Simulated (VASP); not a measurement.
# FrBr (F-43m) in VASP: further runs

The runs below take FrBr through single point, with PBE.

Program: VASP 6.6.1. These are calculated values, not measurements. Logs are shortened: lines on timing, memory, paths and dates and some standing lists are left out, and cuts for length are marked.

**1. The cell of the first run**

It takes space group F-43m (No. 216, cubic). The conventional cell has a = 8.357 Å, b = 8.357 Å, c = 8.357 Å, α = 90.00°, β = 90.00°, γ = 90.00°. Fr (site symmetry -43m) has 4 Br at 3.62 Å within 4.8 Å. Br (site symmetry -43m) has 4 Fr at 3.62 Å within 4.8 Å.

**2. Single point, PBE (72.94 Å³/atom)**

The input, INCAR:

```
SYSTEM = FrBr
PREC     = Accurate       ! precision mode
ENCUT    = 500            ! plane-wave cutoff, eV
EDIFF    = 1E-6           ! SCF threshold, eV
ISMEAR   = 0              ! smearing method
SIGMA    = 0.05           ! smearing width, eV
LREAL    = .FALSE.        ! projectors in reciprocal space
LASPH    = .TRUE.         ! aspherical terms in the spheres
NELM     = 120            ! most SCF steps
ALGO     = Normal         ! electronic algorithm
ISIF     = 2              ! what is computed and relaxed
LWAVE    = .FALSE.        ! write WAVECAR
LCHARG   = .TRUE.         ! write CHGCAR
GGA      = PE             ! functional
LELF     = .TRUE.         ! ELF
LVHAR    = .TRUE.       
NBANDS   = 15             ! bands
GGA_COMPAT= .FALSE.
```

The input, KPOINTS:

```
regular mesh
0
G
  4 4 4
  0 0 0
```

The input, POSCAR:

```
FrBr
1.0
    0.0000000000      4.1782790457      4.1782790457
    4.1782790457      0.0000000000      4.1782790457
    4.1782790457      4.1782790457      0.0000000000
Fr Br
1 1
Direct
    0.0000000000      0.0000000000      0.0000000000
    0.2500000000      0.2500000000      0.2500000000
```

Potentials or basis: VASP PAW PBE potentials, release 64 (Fr_sv, Br).

Command:

```bash
cat potpaw_PBE.64/Fr_sv/POTCAR potpaw_PBE.64/Br/POTCAR > POTCAR
mpirun -np 1 vasp_std > vasp.out
```

OUTCAR:

```text
SYSTEM = FrBr
   PREC = Accurate
   ENCUT = 500
   EDIFF = 1E-6
   ISMEAR = 0
   LREAL = .FALSE.
   LASPH = .TRUE.
   NELM = 120
   ISIF = 2
   GGA = PE

 ion  position               nearest neighbor table
   1  0.000  0.000  0.000-
   2  0.250  0.250  0.250-

  LATTYP: Found a face centered cubic cell.
 ALAT       =     8.3565580914

  Lattice vectors:

 A1 = (   0.0000000000,   4.1782790457,   4.1782790457)
 A2 = (   4.1782790457,   0.0000000000,   4.1782790457)
 A3 = (   4.1782790457,   4.1782790457,   0.0000000000)

Analysis of symmetry for initial positions (statically):
=====================================================================
 Subroutine PRICEL returns:
 Original cell was already a primitive cell.

 Routine SETGRP: Setting up the symmetry group for a
 face centered cubic supercell.

 Subroutine GETGRP returns: Found 24 space group operations
 (whereof 24 operations were pure point group operations)
 out of a pool of 48 trial point group operations.

The static configuration has the point symmetry T_d .

Analysis of symmetry for dynamics (positions and initial velocities):
=====================================================================
 Subroutine PRICEL returns:
 Original cell was already a primitive cell.

 Routine SETGRP: Setting up the symmetry group for a
 face centered cubic supercell.

 Subroutine GETGRP returns: Found 24 space group operations
 (whereof 24 operations were pure point group operations)
 out of a pool of 48 trial point group operations.

The dynamic configuration has the point symmetry T_d .

 Subroutine INISYM returns: Found 24 space group operations
 (whereof 24 operations are pure point group operations),
 and found     1 'primitive' translations

----------------------------------------------------------------------------------------

                                     Primitive cell

  volume of cell :     145.8889

  direct lattice vectors                    reciprocal lattice vectors
     0.000000000  4.178279046  4.178279046    -0.119666493  0.119666493  0.119666493
     4.178279046  0.000000000  4.178279046     0.119666493 -0.119666493  0.119666493
     4.178279046  4.178279046  0.000000000     0.119666493  0.119666493 -0.119666493

  length of vectors
     5.908978894  5.908978894  5.908978894     0.207268446  0.207268446  0.207268446

  position of ions in fractional coordinates (direct lattice)
     0.000000000  0.000000000  0.000000000
     0.250000000  0.250000000  0.250000000

  ion indices of the primitive-cell ions
   primitive index   ion index
                 1           1
                 2           2

----------------------------------------------------------------------------------------

 KPOINTS: regular mesh

Automatic generation of k-mesh.
 Grid dimensions read from file:
 generate k-points for:    4    4    4

 Generating k-lattice:

  Cartesian coordinates                     Fractional coordinates (reciprocal lattice)
    -0.029916623  0.029916623  0.029916623     0.250000000  0.000000000  0.000000000
     0.029916623 -0.029916623  0.029916623     0.000000000  0.250000000  0.000000000
     0.029916623  0.029916623 -0.029916623     0.000000000  0.000000000  0.250000000

  Length of vectors
     0.051817111  0.051817111  0.051817111

  Shift w.r.t. Gamma in fractional coordinates (k-lattice)
     0.000000000  0.000000000  0.000000000

 Subroutine IBZKPT returns following result:
 ===========================================

 Found      8 irreducible k-points:

 Following reciprocal coordinates:
            Coordinates               Weight
  0.000000  0.000000  0.000000      1.000000
  0.250000  0.000000  0.000000      8.000000
  0.500000  0.000000  0.000000      4.000000
  0.250000  0.250000  0.000000      6.000000
  0.500000  0.250000  0.000000     24.000000
 -0.250000  0.250000  0.000000     12.000000
  0.500000  0.500000  0.000000      3.000000
 -0.250000  0.500000  0.250000      6.000000
   k-points           NKPTS =      8   k-points in BZ     NKDIM =      8   number of bands    NBANDS=     15
   number of dos      NEDOS =    301   number of ions     NIONS =      2
   total plane-waves  NPLWV = 110592
   dimension x,y,z NGX =    48 NGY =   48 NGZ =   48
   dimension x,y,z NGXF=    96 NGYF=   96 NGZF=   96
   ions per type =               1   1
   NGX,Y,Z   is equivalent  to a cutoff of  13.50, 13.50, 13.50 a.u.
   NGXF,Y,Z  is equivalent  to a cutoff of  27.01, 27.01, 27.01 a.u.
 SYSTEM =  FrBr
   PREC   = accura    normal or accurate (medium, high low for compatibility)
   ISTART =      0    job   : 0-new  1-cont  2-samecut
   ICHARG =      2    charge: 1-file 2-atom 10-const
   ISPIN  =      1    spin polarized calculation?
   LNONCOLLINEAR =      F non collinear calculations
   LSORBIT =      F    spin-orbit coupling
   LASPH  =      T    aspherical Exc in radial PAW
   ENCUT  =  500.0 eV  36.75 Ry    6.06 a.u.  10.77 10.77 10.77*2*pi/ulx,y,z
   NELM   =    120;   NELMIN=  2; NELMDL= -5     # of ELM steps
   EDIFF  = 0.1E-05   stopping-criterion for ELM
   LREAL  =      F    real-space projection
   EDIFFG = 0.1E-04   stopping-criterion for IOM
   NSW    =      0    number of steps for IOM
   IBRION =     -1    ionic relax: 0-MD 1-quasi-New 2-CG
   NFREE  =      0    steps in history (QN), initial steepest desc. (CG)
   ISIF   =      2    stress and relaxation
   ISYM   =      2    0-nonsym 1-usesym 2-fastsym
   POTIM  = 0.5000    time-step for ionic-motion
   TEBEG  =    0.0;   TEEND  =   0.0 temperature during run
   PSTRESS=    0.0 pullay stress
   NELECT =      16.0000    total number of electrons
   NUPDOWN=      -1.0000    fix difference up-down
   EMIN   =  10.00;   EMAX   =-10.00  energy-range for DOS
[... 5 lines left out ...]
     AMIX     =   0.40;   BMIX     =  1.00
     AMIX_MAG =   1.60;   BMIX_MAG =  1.00
  volume/ion in A,a.u.               =      72.94       492.25
  Fermi-wavevector in a.u.,A,eV,Ry     =   0.783623  1.480833  8.354870  0.614066
  Thomas-Fermi vector in A             =   1.887590
   LORBIT       =      0    0 simple, 1 ext, 2 COOP (PROOUT), +10 PAW based schemes
   GGA     = PE    functional components
   LHFCALC =     F    Hartree Fock is set to
   AEXX    =    0.0000 exact exchange contribution
   IVDW    =     0    specifies the selected vdW correction
   LEPSILON=     F    determine dielectric tensor
   LRPA    =     F    only Hartree local field effects (RPA)
 non-spin polarized calculation
 Gauss-broadening in eV      SIGMA  =   0.05
  energy-cutoff  :      500.00
  volume of cell :      145.89
 maximum number of plane-waves:      3719
 NGX is ok and might be reduce to    48
   NGX = 21   NGY = 21   NGZ = 21

 number of electron      15.9999998 magnetization

 Free energy of the ion-electron system (eV)
  ---------------------------------------------------
  ext. energy  EPLUGINS =         0.00000000
  ---------------------------------------------------
  free energy    TOTEN  =        -5.67573504 eV

  energy without entropy =       -5.67573504  energy(sigma->0) =       -5.67573504

 E-fermi :  -2.3323     XC(G=0):  -5.6078

 val. band max:       -2.5674806954   @ k =  -0.2500   0.5000   0.2500
 cond. band min:       1.0597673889   @ k =   0.0000   0.0000   0.0000
 fundamental gap:      3.6272480843
 Fermi energy:        -2.3323276698

 k-point     1 :       0.0000    0.0000    0.0000
  band No.  band energies     occupation
      1     -24.1968      2.00000
      2     -14.5176      2.00000
      3      -7.9962      2.00000
      4      -7.9962      2.00000
      5      -7.9962      2.00000
      6      -2.7898      2.00000
      7      -2.7898      2.00000
      8      -2.7898      2.00000
      9       1.0598      0.00000
     10       4.6414      0.00000
     11       4.6414      0.00000
     12       5.3459      0.00000
     13       5.3459      0.00000
     14       5.3459      0.00000
     15       7.1071      0.00000

 k-point     2 :       0.2500    0.0000    0.0000
  band No.  band energies     occupation
      1     -24.1954      2.00000
      2     -14.5287      2.00000
      3      -8.0126      2.00000
      4      -8.0126      2.00000
      5      -8.0092      2.00000
      6      -2.8214      2.00000
      7      -2.7417      2.00000
      8      -2.7417      2.00000
      9       1.7965      0.00000
     10       4.3249      0.00000
     11       4.3249      0.00000
     12       4.6634      0.00000
     13       5.7059      0.00000
     14       5.8755      0.00000
     15       5.8755      0.00000

 k-point     3 :       0.5000    0.0000    0.0000
  band No.  band energies     occupation
      1     -24.1940      2.00000
      2     -14.5397      2.00000
      3      -8.0288      2.00000
      4      -8.0288      2.00000
      5      -8.0246      2.00000
      6      -2.8117      2.00000
      7      -2.6950      2.00000
      8      -2.6950      2.00000
      9       2.8655      0.00000
     10       3.4908      0.00000
     11       4.3749      0.00000
     12       4.3749      0.00000
     13       5.6028      0.00000
     14       5.6028      0.00000
     15       6.0678      0.00000
[... 55 lines left out ...]
 k-point     7 :       0.5000    0.5000    0.0000
  band No.  band energies     occupation
      1     -24.1931      2.00000
      2     -14.5470      2.00000
      3      -8.0751      2.00000
      4      -8.0751      2.00000
      5      -7.9572      2.00000
      6      -2.9983      2.00000
      7      -2.5679      2.00000
      8      -2.5679      2.00000
      9       2.9790      0.00000
     10       3.3093      0.00000
     11       4.9250      0.00000
     12       5.4175      0.00000
     13       5.5531      0.00000
     14       5.5531      0.00000
     15       5.8511      0.00000

 k-point     8 :      -0.2500    0.5000    0.2500
  band No.  band energies     occupation
      1     -24.1931      2.00000
      2     -14.5469      2.00000
      3      -8.1035      2.00000
      4      -8.0767      2.00000
      5      -7.9276      2.00000
      6      -2.9082      2.00000
      7      -2.6571      2.00000
      8      -2.5675      2.00000
      9       2.9956      0.00000
     10       3.3427      0.00000
     11       4.7229      0.00000
     12       5.2158      0.00000
     13       5.2257      0.00000
     14       5.5076      0.00000
     15       6.3867      0.00000

------------------------ aborting loop because EDIFF is reached ----------------------------------------

  FORCE on cell =-STRESS in cart. coord.  units (eV):
  Direction    XX          YY          ZZ          XY          YZ          ZX
  --------------------------------------------------------------------------------------
  -------------------------------------------------------------------------------------
  Total       -0.0018117     -0.0018117     -0.0018117      0.0000000      0.0000000      0.0000000
  in kB       -0.0198969     -0.0198969     -0.0198969      0.0000000      0.0000000      0.0000000
  external PRESSURE =      -0.0198969 kB  Pullay stress =       0.0000000 kB

 VOLUME and BASIS-vectors are now :
 -----------------------------------------------------------------------------
  energy-cutoff  :      500.00
  volume of cell :      145.89
      direct lattice vectors                 reciprocal lattice vectors
     0.000000000  4.178279046  4.178279046    -0.119666493  0.119666493  0.119666493
     4.178279046  0.000000000  4.178279046     0.119666493 -0.119666493  0.119666493
     4.178279046  4.178279046  0.000000000     0.119666493  0.119666493 -0.119666493

 POSITION                                       TOTAL-FORCE (eV/Angst)
 -----------------------------------------------------------------------------------
      0.00000      0.00000      0.00000        -0.000000     -0.000000     -0.000000
      2.08914      2.08914      2.08914         0.000000      0.000000      0.000000
 -----------------------------------------------------------------------------------
    total drift:                               -0.000000     -0.000000     -0.000000

  FREE ENERGIE OF THE ION-ELECTRON SYSTEM (eV)
  ---------------------------------------------------
  free  energy   TOTEN  =        -5.6757350418 eV

  energy  without entropy=       -5.6757350418  energy(sigma->0) =       -5.67573504
```

Run time: 23 s. Hardware: 1 thread of Intel Xeon 6975P-C (Granite Rapids), shared host; peak memory 0.33 GiB.

Results:

```
Free energy            : -5.6757 eV
Pressure               : 0.0 GPa
Band gap on the k mesh : 3.63 eV (least direct gap 3.85 eV)
```

Caveat: spin-orbit coupling is left out, which moves the levels of the heavy elements. A k mesh can miss the band edges.

**3. Single point, PBE (74.22 Å³/atom)**

This run uses another cell than the first one, of 74.22 Å³/atom.

The input, INCAR:

```
  PREC = Accurate
  ENCUT = 500
  EDIFF = 1E-6
  ISMEAR = 0
  SIGMA = 0.05
  LREAL = F
  LASPH = T
  NELM = 120
  ALGO = Normal
  ISIF = 2
  LWAVE = F
  LCHARG = F
  GGA = PE
  NBANDS = 15
  GGA_COMPAT = F
```

The input, KPOINTS:

```
regular mesh
0
Gamma
  4 4 4
```

The input, POSCAR:

```
FrBr
1.0
    0.0000000000      4.2025299434      4.2025299434
    4.2025299434      0.0000000000      4.2025299434
    4.2025299434      4.2025299434      0.0000000000
Fr Br
1 1
Direct
    0.0000000000      0.0000000000      0.0000000000
    0.2500000000      0.2500000000      0.2500000000
```

Potentials or basis: VASP PAW PBE potentials, release 64 (Fr_sv, Br).

Command:

```bash
cat potpaw_PBE.64/Fr_sv/POTCAR potpaw_PBE.64/Br/POTCAR > POTCAR
mpirun -np 1 vasp_std > vasp.out
```

It took 20 s on 1 thread of Intel Xeon 6975P-C (Granite Rapids), shared host; peak memory 0.32 GiB.

The run converged. Its results:

```
Free energy            : -5.6748 eV
Pressure               : -0.1 GPa
Band gap on the k mesh : 3.61 eV (least direct gap 3.82 eV)
```

Levels at points of the mesh, in eV from the valence-band top:
```csv
k point,band 6,band 7,band 8,band 9,band 10,band 11
"(0.00, 0.00, 0.00)",-0.21,-0.21,-0.21,3.61,7.18,7.18
"(0.50, 0.00, 0.00)",-0.24,-0.12,-0.12,5.40,6.03,6.91
"(0.50, 0.50, 0.00)",-0.41,0.00,0.00,5.53,5.86,7.41
```

Caveat: spin-orbit coupling is left out, which moves the levels of the heavy elements.

**4. Single point, PBE (78.13 Å³/atom)**

This run uses another cell than the first one, of 78.13 Å³/atom.

The input, INCAR:

```
  PREC = Accurate
  ENCUT = 500
  EDIFF = 1E-6
  ISMEAR = 0
  SIGMA = 0.05
  LREAL = False
  LASPH = True
  NELM = 120
  ALGO = Normal
  ISIF = 2
  LWAVE = False
  LCHARG = False
  GGA = PE
  NBANDS = 15
  GGA_COMPAT = False
```

KPOINTS is that of step 3.

The input, POSCAR:

```
FrBr
1.0
    0.0000000000      4.2750015981      4.2750015981
    4.2750015981      0.0000000000      4.2750015981
    4.2750015981      4.2750015981      0.0000000000
Fr Br
1 1
Direct
    0.0000000000      0.0000000000      0.0000000000
    0.2500000000      0.2500000000      0.2500000000
```

Command:

```bash
cat potpaw_PBE.64/Fr_sv/POTCAR potpaw_PBE.64/Br/POTCAR > POTCAR
mpirun -np 1 vasp_std > vasp.out
```

Wall time 19 s (1 thread of Intel Xeon 6975P-C (Granite Rapids), shared host); peak memory 0.32 GiB.

Results (log left out):

| Quantity | Value |
| --- | --- |
| Free energy | -5.6623 eV |
| Pressure | -0.4 GPa |
| Band gap on the k mesh | 3.56 eV (least direct gap 3.73 eV) |

Levels at points of the mesh, in eV from the valence-band top:
```csv
k point,band 5,band 6,band 7,band 8,band 9,band 10,band 11,band 12
"(0.00, 0.00, 0.00)",-5.56,-0.17,-0.17,-0.17,3.56,7.10,7.10,7.72
"(0.50, 0.00, 0.00)",-5.58,-0.21,-0.10,-0.10,5.29,5.92,6.83,6.83
"(0.50, 0.50, 0.00)",-5.54,-0.36,0.00,0.00,5.48,5.80,7.15,7.67
```

Caveat: spin-orbit coupling is left out, which moves the levels of the heavy elements.

(Part 1 of 2 ends here.)
